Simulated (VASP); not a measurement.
# Li2O (Fm-3m) in VASP: notebook

Li2O is run at these levels: PBE+D4, PBEsol+D4, PBE; tasks: single point.

Everything below comes from runs of VASP 6.6.1. Logs are shortened: lines on timing, memory, paths and dates and some standing lists are left out, and cuts for length are marked.

### Step 1. The cell of the first run

Symmetry: Fm-3m, No. 225, cubic system. Conventional cell: a = 4.593 Å, b = 4.593 Å, c = 4.593 Å, α = 90.00°, β = 90.00°, γ = 90.00°. Within 2.6 Å of O (site symmetry m-3m) lie 8 Li at 1.99 Å. Li (site symmetry -43m) has 4 O at 1.99 Å and 6 Li at 2.30 Å within 2.6 Å.

### Step 2. Single point, PBE+D4

INCAR

```
PREC = Accurate
ENCUT = 750
EDIFF = 1E-6
ISMEAR = -1
SIGMA = 0.05
LREAL = F
LASPH = T
NELM = 120
ALGO = Normal
ISIF = 2
LWAVE = F
LCHARG = T
GGA = PE
IVDW = 13
LELF = T
LVHAR = T
NBANDS = 13
GGA_COMPAT = F
```

KPOINTS

```
regular mesh
0
Gamma
  10 10 10
```

POSCAR

```
Li2O
1.0
    0.0000000000      2.2963854764      2.2963854764
    2.2963854764      0.0000000000      2.2963854764
    2.2963854764      2.2963854764      0.0000000000
O Li
1 2
Direct
    0.0000000000      0.0000000000      0.0000000000
    0.2500000000      0.2500000000      0.2500000000
    0.7500000000      0.7500000000      0.7500000000
```

Potentials or basis: VASP PAW PBE potentials, release 64 (O, Li_sv).

Command:

```sh
> cat potpaw_PBE.64/O/POTCAR potpaw_PBE.64/Li_sv/POTCAR > POTCAR
> mpirun -np 1 vasp_std > vasp.out
```

OUTCAR:

```text
PREC = Accurate
   ENCUT = 750
   EDIFF = 1E-6
   ISMEAR = -1
   LREAL = F
   LASPH = T
   NELM = 120
   ISIF = 2
   GGA = PE
   IVDW = 13

 ion  position               nearest neighbor table
   1  0.000  0.000  0.000-   2 1.99   3 1.99   3 1.99   3 1.99   3 1.99   2 1.99   2 1.99   2 1.99

   2  0.250  0.250  0.250-   1 1.99   1 1.99   1 1.99   1 1.99   3 2.30   3 2.30   3 2.30   3 2.30
                             3 2.30   3 2.30
   3  0.750  0.750  0.750-   1 1.99   1 1.99   1 1.99   1 1.99   2 2.30   2 2.30   2 2.30   2 2.30
                             2 2.30   2 2.30

  LATTYP: Found a face centered cubic cell.
 ALAT       =     4.5927709528

  Lattice vectors:

 A1 = (   0.0000000000,   2.2963854764,   2.2963854764)
 A2 = (   2.2963854764,   0.0000000000,   2.2963854764)
 A3 = (   2.2963854764,   2.2963854764,   0.0000000000)

Analysis of symmetry for initial positions (statically):
=====================================================================
 Subroutine PRICEL returns:
 Original cell was already a primitive cell.

 Routine SETGRP: Setting up the symmetry group for a
 face centered cubic supercell.

 Subroutine GETGRP returns: Found 48 space group operations
 (whereof 48 operations were pure point group operations)
 out of a pool of 48 trial point group operations.

The static configuration has the point symmetry O_h .

Analysis of symmetry for dynamics (positions and initial velocities):
=====================================================================
 Subroutine PRICEL returns:
 Original cell was already a primitive cell.

 Routine SETGRP: Setting up the symmetry group for a
 face centered cubic supercell.

 Subroutine GETGRP returns: Found 48 space group operations
 (whereof 48 operations were pure point group operations)
 out of a pool of 48 trial point group operations.

The dynamic configuration has the point symmetry O_h .

 Subroutine INISYM returns: Found 48 space group operations
 (whereof 48 operations are pure point group operations),
 and found     1 'primitive' translations

----------------------------------------------------------------------------------------

                                     Primitive cell

  volume of cell :      24.2195

  direct lattice vectors                    reciprocal lattice vectors
     0.000000000  2.296385476  2.296385476    -0.217733479  0.217733479  0.217733479
     2.296385476  0.000000000  2.296385476     0.217733479 -0.217733479  0.217733479
     2.296385476  2.296385476  0.000000000     0.217733479  0.217733479 -0.217733479

  length of vectors
     3.247579485  3.247579485  3.247579485     0.377125449  0.377125449  0.377125449

  position of ions in fractional coordinates (direct lattice)
     0.000000000  0.000000000  0.000000000
     0.250000000  0.250000000  0.250000000
     0.750000000  0.750000000  0.750000000

  ion indices of the primitive-cell ions
   primitive index   ion index
                 1           1
                 2           2
                 3           3

----------------------------------------------------------------------------------------

 KPOINTS: regular mesh

Automatic generation of k-mesh.
 Grid dimensions read from file:
 generate k-points for:   10   10   10

 Generating k-lattice:

  Cartesian coordinates                     Fractional coordinates (reciprocal lattice)
    -0.021773348  0.021773348  0.021773348     0.100000000  0.000000000  0.000000000
     0.021773348 -0.021773348  0.021773348     0.000000000  0.100000000  0.000000000
     0.021773348  0.021773348 -0.021773348     0.000000000  0.000000000  0.100000000

  Length of vectors
     0.037712545  0.037712545  0.037712545

  Shift w.r.t. Gamma in fractional coordinates (k-lattice)
     0.000000000  0.000000000  0.000000000

 Subroutine IBZKPT returns following result:
 ===========================================

 Found     47 irreducible k-points:

 Following reciprocal coordinates:
            Coordinates               Weight
  0.000000  0.000000  0.000000      1.000000
  0.100000  0.000000  0.000000      8.000000
  0.200000  0.000000  0.000000      8.000000
  0.300000  0.000000  0.000000      8.000000
  0.400000  0.000000  0.000000      8.000000
  0.500000  0.000000  0.000000      4.000000
[... 16 lines left out ...]
  0.300000  0.300000  0.000000      6.000000
  0.400000  0.300000  0.000000     24.000000
 [... further k-points ...]
   k-points           NKPTS =     47   k-points in BZ     NKDIM =     47   number of bands    NBANDS=     13
   number of dos      NEDOS =    301   number of ions     NIONS =      3
   total plane-waves  NPLWV =  27000
   dimension x,y,z NGX =    30 NGY =   30 NGZ =   30
   dimension x,y,z NGXF=    60 NGYF=   60 NGZF=   60
   ions per type =               1   2
   NGX,Y,Z   is equivalent  to a cutoff of  15.36, 15.36, 15.36 a.u.
   NGXF,Y,Z  is equivalent  to a cutoff of  30.71, 30.71, 30.71 a.u.
 SYSTEM =  unknown system
   PREC   = accura    normal or accurate (medium, high low for compatibility)
   ISTART =      0    job   : 0-new  1-cont  2-samecut
   ICHARG =      2    charge: 1-file 2-atom 10-const
   ISPIN  =      1    spin polarized calculation?
   LNONCOLLINEAR =      F non collinear calculations
   LSORBIT =      F    spin-orbit coupling
   LASPH  =      T    aspherical Exc in radial PAW
   ENCUT  =  750.0 eV  55.12 Ry    7.42 a.u.   7.25  7.25  7.25*2*pi/ulx,y,z
   NELM   =    120;   NELMIN=  2; NELMDL= -5     # of ELM steps
   EDIFF  = 0.1E-05   stopping-criterion for ELM
   LREAL  =      F    real-space projection
   EDIFFG = 0.1E-04   stopping-criterion for IOM
   NSW    =      0    number of steps for IOM
   IBRION =     -1    ionic relax: 0-MD 1-quasi-New 2-CG
   NFREE  =      0    steps in history (QN), initial steepest desc. (CG)
   ISIF   =      2    stress and relaxation
   ISYM   =      2    0-nonsym 1-usesym 2-fastsym
   POTIM  = 0.5000    time-step for ionic-motion
   TEBEG  =    0.0;   TEEND  =   0.0 temperature during run
   PSTRESS=    0.0 pullay stress
   NELECT =      12.0000    total number of electrons
   NUPDOWN=      -1.0000    fix difference up-down
   EMIN   =  10.00;   EMAX   =-10.00  energy-range for DOS
   EFERMI =   0.00;   METHOD = LEGACY
   ISMEAR =    -1;   SIGMA  =   0.05  broadening in eV -4-tet -1-fermi 0-gaus
   EFERMI_NEDOS =   21; number of points for ismear=-14 and -15
   IALGO  =     38    algorithm
   IMIX   =      4    mixing-type and parameters
     AMIX     =   0.40;   BMIX     =  1.00
     AMIX_MAG =   1.60;   BMIX_MAG =  1.00
  volume/ion in A,a.u.               =       8.07        54.48
  Fermi-wavevector in a.u.,A,eV,Ry     =   1.295430  2.448007 22.832449  1.678138
  Thomas-Fermi vector in A             =   2.426950
   LORBIT       =      0    0 simple, 1 ext, 2 COOP (PROOUT), +10 PAW based schemes
   GGA     = PE    functional components
   LHFCALC =     F    Hartree Fock is set to
   AEXX    =    0.0000 exact exchange contribution
   IVDW    =    13    specifies the selected vdW correction
   LEPSILON=     F    determine dielectric tensor
   LRPA    =     F    only Hartree local field effects (RPA)
 non-spin polarized calculation
  energy-cutoff  :      750.00
  volume of cell :       24.22
 maximum number of plane-waves:      1158
 NGX is ok and might be reduce to    30
   NGX = 15   NGY = 15   NGZ = 15

 number of electron      12.0000002 magnetization

 Free energy of the ion-electron system (eV)
  ---------------------------------------------------
  ext. energy  EPLUGINS =         0.00000000
  ---------------------------------------------------
  free energy    TOTEN  =       -14.35297211 eV

  energy without entropy =      -14.35297211  energy(sigma->0) =      -14.35297211

 E-fermi :   2.4360     XC(G=0):  -9.8259

 val. band max:        1.4262499472   @ k =   0.0000   0.0000   0.0000
 cond. band min:       6.4390098635   @ k =   0.5000   0.5000   0.0000
 fundamental gap:      5.0127599163
 Fermi energy:         2.4359916589

 k-point     1 :       0.0000    0.0000    0.0000
  band No.  band energies     occupation
      1     -41.5235      2.00000
      2     -41.1751      2.00000
      3     -14.0511      2.00000
      4       1.4262      2.00000
      5       1.4262      2.00000
      6       1.4262      2.00000
      7       6.8213      0.00000
      8      13.4652      0.00000
      9      13.4652      0.00000
     10      13.4652      0.00000
     11      20.6124      0.00000
     12      20.6124      0.00000
     13      20.6124      0.00000

 k-point     2 :       0.1000    0.0000    0.0000
  band No.  band energies     occupation
      1     -41.5135      2.00000
      2     -41.1824      2.00000
      3     -14.0311      2.00000
      4       1.0814      2.00000
      5       1.3780      2.00000
      6       1.3780      2.00000
      7       7.0970      0.00000
      8      13.4903      0.00000
      9      13.6136      0.00000
     10      13.6136      0.00000
     11      19.5615      0.00000
     12      19.5615      0.00000
     13      20.9555      0.00000

 k-point     3 :       0.2000    0.0000    0.0000
  band No.  band energies     occupation
      1     -41.4851      2.00000
      2     -41.2038      2.00000
      3     -13.9773      2.00000
      4       0.2880      2.00000
      5       1.2570      2.00000
      6       1.2570      2.00000
      7       7.7901      0.00000
      8      13.4306      0.00000
      9      13.8874      0.00000
     10      13.8874      0.00000
     11      18.5423      0.00000
     12      18.5423      0.00000
     13      21.8678      0.00000
[... 305 lines left out ...]
 k-point    23 :       0.3000    0.3000    0.0000
  band No.  band energies     occupation
      1     -41.4340      2.00000
      2     -41.2394      2.00000
      3     -13.8711      2.00000
      4       0.1434      2.00000
      5       0.4599      2.00000
      6       0.4599      2.00000
      7       7.4130      0.00000
      8      14.3916      0.00000
      9      14.3916      0.00000
     10      15.4328      0.00000
     11      15.7349      0.00000
     12      23.2440      0.00000
     13      25.0079      0.00000

 k-point    24 :       0.4000    0.3000    0.0000
  band No.  band energies     occupation
      1     -41.4091      2.00000
      2     -41.2585      2.00000
      3     -13.8277      2.00000
      4      -0.2446      2.00000
      5       0.3190      2.00000
      6       0.3710      2.00000
      7       7.3668      0.00000
      8      14.2094      0.00000
      9      14.6033      0.00000
     10      15.7445      0.00000
     11      16.5396      0.00000
     12      22.8702      0.00000
     13      23.8168      0.00000

 [... further k-points ...]

------------------------ aborting loop because EDIFF is reached ----------------------------------------

  DFT-D4 for vdW energy calculation

  Edisp (eV):   -0.23635

  FORCE on cell =-STRESS in cart. coord.  units (eV):
  Direction    XX          YY          ZZ          XY          YZ          ZX
  --------------------------------------------------------------------------------------
  -------------------------------------------------------------------------------------
  Total      -0.04780    -0.04780    -0.04780     0.00000     0.00000    -0.00000
  in kB      -3.16202    -3.16202    -3.16202     0.00000     0.00000    -0.00000
  external pressure =       -3.16 kB  Pullay stress =        0.00 kB

 VOLUME and BASIS-vectors are now :
 -----------------------------------------------------------------------------
  energy-cutoff  :      750.00
  volume of cell :       24.22
      direct lattice vectors                 reciprocal lattice vectors
     0.000000000  2.296385476  2.296385476    -0.217733479  0.217733479  0.217733479
     2.296385476  0.000000000  2.296385476     0.217733479 -0.217733479  0.217733479
     2.296385476  2.296385476  0.000000000     0.217733479  0.217733479 -0.217733479

 POSITION                                       TOTAL-FORCE (eV/Angst)
 -----------------------------------------------------------------------------------
      0.00000      0.00000      0.00000         0.000000      0.000000      0.000000
      1.14819      1.14819      1.14819         0.000000      0.000000      0.000000
      3.44458      3.44458      3.44458        -0.000000     -0.000000     -0.000000
 -----------------------------------------------------------------------------------
    total drift:                                0.000000     -0.000000      0.000000

  FREE ENERGIE OF THE ION-ELECTRON SYSTEM (eV)
  ---------------------------------------------------
  free  energy   TOTEN  =       -14.5893179055 eV

  energy  without entropy=      -14.5893179055  energy(sigma->0) =      -14.58931791
```

Wall time 36 s (1 thread of Intel Xeon 8259CL, shared host); peak memory 0.17 GiB.

Results:

| Item | Value |
| --- | --- |
| Free energy | -14.5893 eV |
| Pressure | -0.3 GPa |
| Band gap on the k mesh | 5.01 eV, indirect (least direct gap 5.40 eV) |
| Dispersion energy per atom | -0.079 eV |

Levels at points of the mesh, in eV from the valence-band top:
```
           k point  band 2  band 3  band 4  band 5  band 6  band 7  band 8  band 9  band 10  band 11
(0.00, 0.00, 0.00)  -42.60  -15.48    0.00    0.00    0.00    5.40   12.04   12.04    12.04    19.19
(0.50, 0.00, 0.00)  -42.76  -15.25   -2.81   -0.45   -0.45    9.33    9.99   12.16    12.16    18.04
(0.50, 0.50, 0.00)  -42.70  -15.20   -1.62   -1.41   -1.41    5.01   13.70   13.70    14.94    15.94
```

A k mesh can miss the band edges.

[end of part 1 of 3]
